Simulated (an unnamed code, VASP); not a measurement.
Two plane-wave programs on NaH

```
Na H
1.0
     3.31916    0.00000    0.00000
    -1.65958    2.87448    0.00000
     0.00000    0.00000    5.83095
Na H
2 2
Cartesian
  0.0000 0.0000 0.0000
  0.0000 0.0000 2.9155
  0.0000 1.9163 1.4577
  1.6596 0.9582 4.3732
```

Alike in both runs: task single point; functional HSE06; k mesh 6 × 6 × 4; no spin polarisation.

|  | VASP | unnamed code |
| --- | --- | --- |
| version | VASP 6.6.1 | unnamed code |
| potentials or method | VASP PAW PBE potentials, release 64 (Na_pv, H) | plane waves, PAW |
| plane-wave cutoff (eV) | 520 | 420 |
| occupations | gaussian, width 0.01 eV | fixed |
| valence electrons in the cell | 16 | 20 |

|  | VASP | unnamed code | unnamed code less VASP |
| --- | --- | --- | --- |
| gap on the k mesh at the Fermi level (eV) | 4.49 | 4.50 | +0.006 |
| pressure (GPa) | 0.2 | 0.2 | -0.02 |
| traceless stress, the component that is largest in VASP (GPa) | 0.08 | 0.07 | -0.009 |

VASP's potentials hold 16 valence electrons a cell and the unnamed code's 20, so a difference there can come from the potentials and not from the codes. The unnamed code's warnings: stress exchange threshold loose, stress scf threshold loose.
